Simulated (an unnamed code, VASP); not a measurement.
**Zn: VASP and the unnamed code over several settings**

```
Zn
1.0
     0.00000    1.96478    1.96478
     1.96478    0.00000    1.96478
     1.96478    1.96478    0.00000
Zn
1
Direct
  0.00000 0.00000 0.00000
```

Single points on this cell with VASP 6.6.1 and the unnamed code. Each row is one pair of runs. Alike in all rows: spin: off; smearing: fermi-dirac, width 0.05 eV; VASP's potentials, cutoff: VASP PAW PBE potentials, release 64 (Zn), 520 eV; the unnamed code's potentials, cutoff: unnamed-code PAW, 420 eV.

```tsv
level	k mesh	gap on the k mesh at the Fermi level (eV), VASP	gap on the k mesh at the Fermi level (eV), the unnamed code	pressure (GPa), VASP	pressure (GPa), the unnamed code
PBEsol-based global hybrid	6 × 6 × 6	none	none	-4.5	-4.4
HSE06	8 × 8 × 8	none	none	0.5	0.5
PBE0	8 × 8 × 8	none	none	0.0	0.1
```

Pressure (GPa): the two programs differ by at most 0.12.

A gap of «none» marks a metal or a gap that the smearing closes.

The k mesh is coarse in some rows, so the values compare programs but aren't converged.

The unnamed code was a development build.
